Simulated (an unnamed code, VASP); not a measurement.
## Al9H in VASP and in the unnamed code

Contents of INCAR:

```
SYSTEM = Al9H
PREC = Accurate ; ENCUT = 520
EDIFF = 1E-7 ; ISMEAR = 0
SIGMA = 0.1 ; LREAL = .FALSE.
LASPH = .TRUE. ; NELM = 60
ALGO = Normal ; ISIF = 2
LWAVE = .FALSE. ; LCHARG = .FALSE.
LDIPOL = .TRUE. ; IDIPOL = 3
DIPOL = 0.5 0.5 0.321 ; GGA = PE
NBANDS = 25
```

Contents of KPOINTS:

```
regular mesh
0
G
  9 3 1
  0 0 0
```

The input POSCAR:

```
Al9H
1.0
    2.8543223330      0.0000000000      0.0000000000
   -1.4271611665      9.7033329366      0.0000000000
    0.0000000000      0.0000000000     21.7902708969
Al H
9 1
Direct
    0.5324485604      0.0648971207      0.1835681630
    0.6709687938      0.3419375876      0.2292758741
    0.2986728405      0.5973456810      0.2384174163
    0.9263768872      0.8527537744      0.2475589585
    0.0639738222      0.1277383808      0.2937147080
    0.1995905480      0.4042696935      0.3452583266
    0.8288544886      0.6597110299      0.3524478004
    0.4526361687      0.9111292155      0.3607640453
    0.5925232094      0.1814597089      0.4034034702
    1.3425232094      0.9314597089      0.5534704435
```

Input for the unnamed code:

```yaml
crystal:
  lattice:
    - [2.854322333, 0.0, 0.0]
    - [-1.4271611665, 9.7033329366, 0.0]
    - [0.0, 0.0, 21.7902708969]
  atoms:
    - { symbol: Al, position: [0.5324485604, 0.0648971207, 0.183568163] }
    - { symbol: Al, position: [0.6709687938, 0.3419375876, 0.2292758741] }
    - { symbol: Al, position: [0.2986728405, 0.597345681, 0.2384174163] }
    - { symbol: Al, position: [0.9263768872, 0.8527537744, 0.2475589585] }
    - { symbol: Al, position: [0.0639738222, 0.1277383808, 0.293714708] }
    - { symbol: Al, position: [0.199590548, 0.4042696935, 0.3452583266] }
    - { symbol: Al, position: [0.8288544886, 0.6597110299, 0.3524478004] }
    - { symbol: Al, position: [0.4526361687, 0.9111292155, 0.3607640453] }
    - { symbol: Al, position: [0.5925232094, 0.1814597089, 0.4034034702] }
    - { symbol: H, position: [1.3425232094, 0.9314597089, 0.5534704435] }
basis:
  ecutwfc: 420
kpoints:
  mp_grid: { grid: [9, 3, 1] }
hamiltonian:
  xc: pbe
scf:
  occupations: { method: gaussian, width: 0.1 }
output:
  forces: true
  eigenvalues: true
  write_density: true
  write_potential: true
  elf: true
  volumetric_format: npy
efield:
  axis: 3
  dipole_correction: true
  ramp_width: 0.04
```

Alike in both runs: task single point; functional PBE; k mesh 9 × 3 × 1; occupations gaussian, width 0.1 eV; no spin polarisation.

|  | VASP | unnamed code |
| --- | --- | --- |
| version | VASP 6.6.1 | unnamed code |
| potentials or method | VASP PAW PBE potentials, release 64 (Al, H) | scalar-relativistic, plane waves, PAW |
| plane-wave cutoff (eV) | 520 | 420 |
| valence electrons in the cell | 28 | 28 |

```csv
,VASP,unnamed code,unnamed code less VASP
gap on the k mesh at the Fermi level (eV),none,none,-
rms of the force components (eV/Å),0.076,0.076,+0.0002
```

Atom by atom the forces differ by 0.001 eV/Å (rms over components). A gap of «none» marks a metal or a gap that the smearing closes. The unnamed code's warnings: xc potential rough in thin density.

Time and hardware:

|  | VASP | unnamed code |
| --- | --- | --- |
| wall time | not given | 18 s |
| run on | 1 core | 1 thread |
| processor | AMD EPYC 9R45 (Zen 5) | Intel Xeon 6975P-C (Granite Rapids) |
| launch command | `mpirun -np 1 vasp_std > vasp.out` | `dft run input.yaml --threads 1 --pin off --max-ram 3072MiB --backend cpu --events-out ev --progress --plain --runs-dir out` |

Each run was timed once on a host shared with other jobs, which can slow it. A run may also have computed things that aren't shown. The unnamed code was a development build.
